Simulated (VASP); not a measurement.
# Ga2PdS2 (Cmmm) in VASP: relaxation of cell and atoms with PBE

Aim: the relaxation of cell and atoms of Ga2PdS2 with PBE.

All numbers are computed with VASP 6.6.1; they aren't measurements. Logs are shortened: lines on timing, memory, paths and dates and some standing lists are left out, and cuts for length are marked.

**1. The cell of the first run**

Symmetry: Cmmm, No. 65, orthorhombic system. Conventional cell: a = 3.870 Å, b = 14.283 Å, c = 3.708 Å, α = 90.00°, β = 90.00°, γ = 90.00°. Within 3.2 Å of Ga (site symmetry m2m) lie 2 Ga at 2.42 Å and 6 S at 2.82 to 2.97 Å and 1 Pd at 2.85 Å. Within 3.9 Å of Pd (site symmetry mmm) lie 2 Ga at 2.85 Å and 8 S at 3.33 Å and 4 Pd at 3.71 to 3.87 Å. S (site symmetry m2m) has 6 Ga at 2.82 to 2.97 Å and 4 Pd at 3.33 Å and 7 S at 3.71 to 3.95 Å within 4.0 Å.

The cell was generated, and may not be a known phase.

**2. Relaxation of cell and atoms, PBE**

INCAR reads:

```
SYSTEM = Ga2PdS2
PREC     = Accurate       ! precision mode
ENCUT    = 500            ! plane-wave cutoff, eV
EDIFF    = 1E-7           ! SCF threshold, eV
ISMEAR   = 0              ! smearing method
SIGMA    = 0.15           ! smearing width, eV
LREAL    = .False.        ! projectors in reciprocal space
LASPH    = .True.         ! aspherical terms in the spheres
NELM     = 120            ! most SCF steps
ALGO     = Normal         ! electronic algorithm
ISIF     = 3              ! what is computed and relaxed
LWAVE    = .False.        ! write WAVECAR
LCHARG   = .False.        ! write CHGCAR
GGA      = PE             ! functional
IBRION   = 2              ! ionic algorithm
NSW      = 36             ! ionic steps
EDIFFG   = -0.08          ! ionic threshold
GGA_COMPAT= .False.      
NELMIN   = 4
```

KPOINTS reads:

```
regular mesh
0
Gamma
  3 3 3
  0 0 0
```

POSCAR reads:

```
Ga2PdS2
1.0
    1.9352247300     -7.1415913200      0.0000000000
    1.9352247300      7.1415913200      0.0000000000
    0.0000000000      0.0000000000      3.7083223100
Ga Pd S
2 1 2
Direct
    0.1993853400      0.8006146600      0.0000000000
    0.8006146600      0.1993853400      0.0000000000
    0.0000000000      0.0000000000      0.0000000000
    0.3617732700      0.6382267300      0.5000000000
    0.6382267300      0.3617732700      0.5000000000
```

Potentials or basis: VASP PAW PBE potentials, release 64 (Ga_d, Pd, S).

Run with:

```bash
> cat potpaw_PBE.64/Ga_d/POTCAR potpaw_PBE.64/Pd/POTCAR potpaw_PBE.64/S/POTCAR > POTCAR
> mpirun -np 1 vasp_std > vasp.out
```

OUTCAR:

```text
SYSTEM = Ga2PdS2
   PREC = Accurate
   ENCUT = 500
   EDIFF = 1E-7
   ISMEAR = 0
   LREAL = .False.
   LASPH = .True.
   NELM = 120
   ISIF = 3
   GGA = PE
   IBRION = 2
   NSW = 36
   EDIFFG = -0.08
   NELMIN = 4

 ion  position               nearest neighbor table
   1  0.199  0.801  0.000-   2 2.42   2 2.42   5 2.82   5 2.82   5 2.82   5 2.82   3 2.85
   2  0.801  0.199  0.000-   1 2.42   1 2.42   4 2.82   4 2.82   4 2.82   4 2.82   3 2.85
   3  0.000  0.000  0.000-   1 2.85   2 2.85
   4  0.362  0.638  0.500-   2 2.82   2 2.82   2 2.82   2 2.82
   5  0.638  0.362  0.500-   1 2.82   1 2.82   1 2.82   1 2.82

  LATTYP: Found a base centered orthorhombic cell.
 ALAT       =     3.8704494600
 B/A-ratio  =     3.6903162766
 C/A-ratio  =     0.9581115445

  Lattice vectors:

 A1 = (   1.9352247300,  -7.1415913200,   0.0000000000)
 A2 = (   1.9352247300,   7.1415913200,   0.0000000000)
 A3 = (   0.0000000000,   0.0000000000,   3.7083223100)

Analysis of symmetry for initial positions (statically):
=====================================================================
 Subroutine PRICEL returns:
 Original cell was already a primitive cell.

 Routine SETGRP: Setting up the symmetry group for a
 base centered orthorhombic supercell.

 Subroutine GETGRP returns: Found  8 space group operations
 (whereof  8 operations were pure point group operations)
 out of a pool of  8 trial point group operations.

The static configuration has the point symmetry D_2h.

Analysis of symmetry for dynamics (positions and initial velocities):
=====================================================================
 Subroutine PRICEL returns:
 Original cell was already a primitive cell.

 Routine SETGRP: Setting up the symmetry group for a
 base centered orthorhombic supercell.

 Subroutine GETGRP returns: Found  8 space group operations
 (whereof  8 operations were pure point group operations)
 out of a pool of  8 trial point group operations.

The dynamic configuration has the point symmetry D_2h.

 Subroutine INISYM returns: Found  8 space group operations
 (whereof  8 operations are pure point group operations),
 and found     1 'primitive' translations

----------------------------------------------------------------------------------------

                                     Primitive cell

  volume of cell :     102.5024

  direct lattice vectors                    reciprocal lattice vectors
     1.935224730 -7.141591320  0.000000000     0.258367926 -0.070012407  0.000000000
     1.935224730  7.141591320  0.000000000     0.258367926  0.070012407  0.000000000
     0.000000000  0.000000000  3.708322310     0.000000000  0.000000000  0.269663723

  length of vectors
     7.399150042  7.399150042  3.708322310     0.267685865  0.267685865  0.269663723

  position of ions in fractional coordinates (direct lattice)
     0.199385340  0.800614660  0.000000000
     0.800614660  0.199385340  0.000000000
     0.000000000  0.000000000  0.000000000
     0.361773270  0.638226730  0.500000000
     0.638226730  0.361773270  0.500000000

  ion indices of the primitive-cell ions
   primitive index   ion index
                 1           1
                 2           2
                 3           3
                 4           4
                 5           5

----------------------------------------------------------------------------------------

 KPOINTS: regular mesh

Automatic generation of k-mesh.
 Grid dimensions read from file:
 generate k-points for:    3    3    3

 Generating k-lattice:

  Cartesian coordinates                     Fractional coordinates (reciprocal lattice)
     0.086122642 -0.023337469  0.000000000     0.333333333 -0.000000000  0.000000000
     0.086122642  0.023337469  0.000000000    -0.000000000  0.333333333  0.000000000
     0.000000000  0.000000000  0.089887908     0.000000000  0.000000000  0.333333333

  Length of vectors
     0.089228622  0.089228622  0.089887908

  Shift w.r.t. Gamma in fractional coordinates (k-lattice)
     0.000000000  0.000000000  0.000000000

 Subroutine IBZKPT returns following result:
 ===========================================

 Found      8 irreducible k-points:

 Following reciprocal coordinates:
            Coordinates               Weight
  0.000000  0.000000  0.000000      1.000000
  0.333333 -0.000000  0.000000      4.000000
  0.333333  0.333333  0.000000      2.000000
 -0.333333  0.333333  0.000000      2.000000
  0.000000  0.000000  0.333333      2.000000
  0.333333 -0.000000  0.333333      8.000000
  0.333333  0.333333  0.333333      4.000000
 -0.333333  0.333333  0.333333      4.000000
   k-points           NKPTS =      8   k-points in BZ     NKDIM =      8   number of bands    NBANDS=     28
   number of dos      NEDOS =    301   number of ions     NIONS =      5
   total plane-waves  NPLWV =  81648
   dimension x,y,z NGX =    54 NGY =   54 NGZ =   28
   dimension x,y,z NGXF=   108 NGYF=  108 NGZF=   56
   ions per type =               2   1   2
   NGX,Y,Z   is equivalent  to a cutoff of  12.13, 12.13, 12.55 a.u.
   NGXF,Y,Z  is equivalent  to a cutoff of  24.27, 24.27, 25.11 a.u.
 SYSTEM =  Ga2PdS2
   PREC   = accura    normal or accurate (medium, high low for compatibility)
   ISTART =      0    job   : 0-new  1-cont  2-samecut
   ICHARG =      2    charge: 1-file 2-atom 10-const
   ISPIN  =      1    spin polarized calculation?
   LNONCOLLINEAR =      F non collinear calculations
   LSORBIT =      F    spin-orbit coupling
   LASPH  =      T    aspherical Exc in radial PAW
   ENCUT  =  500.0 eV  36.75 Ry    6.06 a.u.  13.49 13.49  6.76*2*pi/ulx,y,z
   NELM   =    120;   NELMIN=  4; NELMDL= -5     # of ELM steps
   EDIFF  = 0.1E-06   stopping-criterion for ELM
   LREAL  =      F    real-space projection
   EDIFFG = -.8E-01   stopping-criterion for IOM
   NSW    =     36    number of steps for IOM
   IBRION =      2    ionic relax: 0-MD 1-quasi-New 2-CG
   NFREE  =      1    steps in history (QN), initial steepest desc. (CG)
   ISIF   =      3    stress and relaxation
   ISYM   =      2    0-nonsym 1-usesym 2-fastsym
   POTIM  = 0.5000    time-step for ionic-motion
   TEBEG  =    0.0;   TEEND  =   0.0 temperature during run
   PSTRESS=    0.0 pullay stress
   NELECT =      48.0000    total number of electrons
   NUPDOWN=      -1.0000    fix difference up-down
   EMIN   =  10.00;   EMAX   =-10.00  energy-range for DOS
   EFERMI =   0.00;   METHOD = LEGACY
   ISMEAR =     0;   SIGMA  =   0.15  broadening in eV -4-tet -1-fermi 0-gaus
   EFERMI_NEDOS =   21; number of points for ismear=-14 and -15
   IALGO  =     38    algorithm
   IMIX   =      4    mixing-type and parameters
     AMIX     =   0.40;   BMIX     =  1.00
     AMIX_MAG =   1.60;   BMIX_MAG =  1.00
  volume/ion in A,a.u.               =      20.50       138.34
  Fermi-wavevector in a.u.,A,eV,Ry     =   1.271288  2.402386 21.989372  1.616173
  Thomas-Fermi vector in A             =   2.404229
   LORBIT       =      0    0 simple, 1 ext, 2 COOP (PROOUT), +10 PAW based schemes
   GGA     = PE    functional components
   LHFCALC =     F    Hartree Fock is set to
   AEXX    =    0.0000 exact exchange contribution
   IVDW    =     0    specifies the selected vdW correction
   LEPSILON=     F    determine dielectric tensor
   LRPA    =     F    only Hartree local field effects (RPA)
 conjugate gradient relaxation of ions
 non-spin polarized calculation
 Gauss-broadening in eV      SIGMA  =   0.15
  energy-cutoff  :      500.00
  volume of cell :      102.50
 maximum number of plane-waves:      2616
 NGX is ok and might be reduce to    54

--------------------------------------- Ionic step        1  -------------------------------------------

 number of electron      47.9999989 magnetization

 Free energy of the ion-electron system (eV)
  ---------------------------------------------------
  ext. energy  EPLUGINS =         0.00000000
  ---------------------------------------------------
  free energy    TOTEN  =       -17.56970029 eV

  energy without entropy =      -17.52180377  energy(sigma->0) =      -17.54575203

------------------------ aborting loop because EDIFF is reached ----------------------------------------

  FORCE on cell =-STRESS in cart. coord.  units (eV):
  Direction    XX          YY          ZZ          XY          YZ          ZX
  --------------------------------------------------------------------------------------
  -------------------------------------------------------------------------------------
  Total       -2.6153228     -3.4282269     -3.1170235      0.0000000      0.0000000      0.0000000
  in kB      -40.8791654    -53.5853742    -48.7210667      0.0000000      0.0000000      0.0000000
  external PRESSURE =     -47.7285354 kB  Pullay stress =       0.0000000 kB
[... 98 lines left out ...]
  FREE ENERGIE OF THE ION-ELECTRON SYSTEM (eV)
  ---------------------------------------------------
  free  energy   TOTEN  =       -18.3722881792 eV

  energy  without entropy=      -18.3101751857  energy(sigma->0) =      -18.34123168

[... ionic steps 4 to 10 ...]

--------------------------------------- Ionic step       11  -------------------------------------------

 number of electron      48.0000013 magnetization

------------------------ aborting loop because EDIFF is reached ----------------------------------------

  FORCE on cell =-STRESS in cart. coord.  units (eV):
  Direction    XX          YY          ZZ          XY          YZ          ZX
  --------------------------------------------------------------------------------------
  -------------------------------------------------------------------------------------
  Total        0.0428412     -0.0434752      0.1571958      0.0000000      0.0000000      0.0000000
  in kB        0.7388508     -0.7497856      2.7110431      0.0000000      0.0000000      0.0000000
  external PRESSURE =       0.9000361 kB  Pullay stress =       0.0000000 kB
[... 63 lines left out ...]
  energy  without entropy=      -18.8469477495  energy(sigma->0) =      -18.87782968

--------------------------------------- Ionic step       13  -------------------------------------------

 number of electron      48.0000012 magnetization

 Free energy of the ion-electron system (eV)
  ---------------------------------------------------
  ext. energy  EPLUGINS =         0.00000000
  ---------------------------------------------------
  free energy    TOTEN  =       -18.91696932 eV

  energy without entropy =      -18.85978954  energy(sigma->0) =      -18.88837943

 E-fermi :   5.6420     XC(G=0): -10.8766

 val. band max:        5.5860941440   @ k =   0.3333  -0.0000   0.3333
 cond. band min:       5.7041212586   @ k =   0.3333  -0.0000   0.3333
 fundamental gap:      0.1180271146
 Fermi energy:         5.6419510881

 k-point     1 :       0.0000    0.0000    0.0000
  band No.  band energies     occupation
      1      -8.8788      2.00000
      2      -8.8329      2.00000
      3      -8.7664      2.00000
      4      -8.7037      2.00000
      5      -8.7029      2.00000
      6      -8.7012      2.00000
[... 269 lines left out ...]
  FREE ENERGIE OF THE ION-ELECTRON SYSTEM (eV)
  ---------------------------------------------------
  free  energy   TOTEN  =       -18.9169693179 eV

  energy  without entropy=      -18.8597895377  energy(sigma->0) =      -18.88837943

 reached required accuracy - stopping structural energy minimisation
```

Wall time 7.1 min (1 thread of Intel Xeon 8481C, shared host); peak memory 0.29 GiB.

Results:

* Free energy: -18.9170 eV
* Relaxed volume: 18.23 Å³/atom
* Relaxed cell: a = 7.626 Å, b = 7.626 Å, c = 3.566 Å, α = 90.00°, β = 90.00°, γ = 153.93°
* Space group after relaxing (to 0.1 Å): Cmmm (No. 65)
* Energy gained by relaxing: 269.5 meV/atom
* Ionic steps: 13
* Pressure after relaxing: 0.2 GPa
* Largest force after relaxing: 0.032 eV/Å
* Band gap on the k mesh: zero (bands 24 and 25 overlap by 0.84 eV)

Forces in eV/Å, atoms in the order of the input:
```
Ga   0.000 -0.032  0.000
Ga   0.000  0.032  0.000
Pd   0.000  0.000  0.000
S    0.000 -0.001  0.000
S    0.000  0.001  0.000
```

Stress tensor (GPa, compression positive):
```
-0.03  0.00  0.00
 0.00  0.42  0.00
 0.00  0.00  0.28
```

Step by step:
```
step  energy change (eV)  largest force (eV/Å)  pressure (GPa)  volume (Å³)
   1              0.0000                2.2410           -4.77       102.50
   2             -0.6216                1.6779           -1.51        93.71
   3             -0.8026                0.6622            5.06        85.69
   4             -0.8124                0.8768            3.45        87.19
   5             -1.1000                0.3757            1.62        89.33
   6             -1.2412                0.5340            1.01        92.21
   7             -1.3198                0.0995           -1.21        95.00
   8             -1.3240                0.0891           -0.89        94.45
   9             -1.3283                0.1325            0.45        92.59
  10             -1.3289                0.1202            0.05        93.09
  11             -1.3315                0.1162            0.09        92.90
  12             -1.3390                0.0966            0.09        92.32
  13             -1.3473                0.0321            0.22        91.16
```

Final structure:
```
Ga Pd S
1.0
     1.72006   -7.42991    0.00000
     1.72006    7.42991    0.00000
     0.00000    0.00000    3.56648
Ga Pd S
2 1 2
Direct
  0.17245 0.82755 0.00000
  0.82755 0.17245 0.00000
  0.00000 0.00000 0.00000
  0.37838 0.62162 0.50000
  0.62162 0.37838 0.50000
```

Levels at points of the mesh, in eV from the Fermi level:
```
           k point  band 22  band 23  band 24  band 25  band 26  band 27
(0.00, 0.00, 0.00)    -0.96    -0.77    -0.51    -0.44     2.71     4.94
```

Caveat: the k points lie up to 0.62 Å⁻¹ apart in the final cell, too coarse for converged energies and pressures of a metal; the relaxation stopped at a loose force limit of 0.08 eV/Å, so its end isn't a converged minimum.

The gap in the log of VASP goes by the Fermi energy; the results here count the filled bands.